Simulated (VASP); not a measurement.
Set up this calculation in VASP 6.6.1, as the native input.

| Item | Value |
| --- | --- |
| Task | single point |
| Functional | r2SCAN |
| Potentials or basis | VASP PAW PBE potentials, release 64 (Hg, Te) |
| Cutoff | 520 eV |
| k mesh | 7 × 7 × 3 |
| Occupations | fermi-dirac, width 0.05 eV |
| Spin | no spin polarisation |
| Dipole correction | no |
| Further INCAR settings | ALGO = Normal; EDIFF = 1e-06; NBANDS = 36 |

The system is HgTe.

```
CELL_PARAMETERS angstrom
4.65544 0.00000 0.00000
-2.32772 4.03173 0.00000
0.00000 0.00000 10.42319
ATOMIC_POSITIONS crystal
Hg 0.68386 0.00000 0.33333
Hg 0.00000 0.68386 0.66667
Hg 0.31614 0.31614 0.00000
Te 0.51443 0.00000 0.83333
Te 0.00000 0.51443 0.16667
Te 0.48557 0.48557 0.50000
```

These files were run (other wordings do the same):

POSCAR

```
HgTe
1.0
    4.6554375016      0.0000000000      0.0000000000
   -2.3277187508      4.0317271421      0.0000000000
    0.0000000000      0.0000000000     10.4231886400
Hg Te
3 3
Direct
    0.6838584700      0.0000000000      0.3333333333
    0.0000000000      0.6838584700      0.6666666667
    0.3161415300      0.3161415300      0.0000000000
    0.5144290500      0.0000000000      0.8333333333
    0.0000000000      0.5144290500      0.1666666667
    0.4855709500      0.4855709500      0.5000000000
```

INCAR.step1

```
SYSTEM = HgTe
PREC = Accurate
ENCUT = 520
ISMEAR = -1
SIGMA = 0.05
LREAL = .False.
LASPH = .True.
NELM = 60
NBANDS = 36
GGA = PE
ALGO = Normal
EDIFF = 1E-4
LWAVE = .True.
LCHARG = .False.
```

INCAR.step2

```
SYSTEM = HgTe
PREC = Accurate
ENCUT = 520
EDIFF = 1E-6
ISMEAR = -1
SIGMA = 0.05
LREAL = .False.
LASPH = .True.
NELM = 60
ALGO = Normal
ISIF = 2
LWAVE = .False.
LCHARG = .False.
METAGGA = R2SCAN
LMIXTAU = .True.
NBANDS = 36
ISTART = 1
```

KPOINTS

```
regular mesh
0
Gamma
  7 7 3
  0 0 0
```

Potentials or basis: VASP PAW PBE potentials, release 64 (Hg, Te).

Launch:

```console
$ cat potpaw_PBE.64/Hg/POTCAR potpaw_PBE.64/Te/POTCAR > POTCAR
$ cp INCAR.step1 INCAR
$ mpirun -np 1 vasp_std > vasp.out
$ cp INCAR.step2 INCAR
$ mpirun -np 1 vasp_std > vasp.out
```

It gave:

The pressure is 0.0 GPa. The largest force is 0.005 eV/Å. The band gap on the k mesh is 0.87 eV, indirect (least direct gap 1.03 eV).

Caveat: the PAW data sets were made with another functional, which shifts forces and pressure a little; spin-orbit coupling is left out, which moves the levels of the heavy elements.

It took 5.1 min on 1 thread of AMD EPYC 9R45 96-Core Processor (Zen 5) (shared host), peak memory 0.37 GiB.
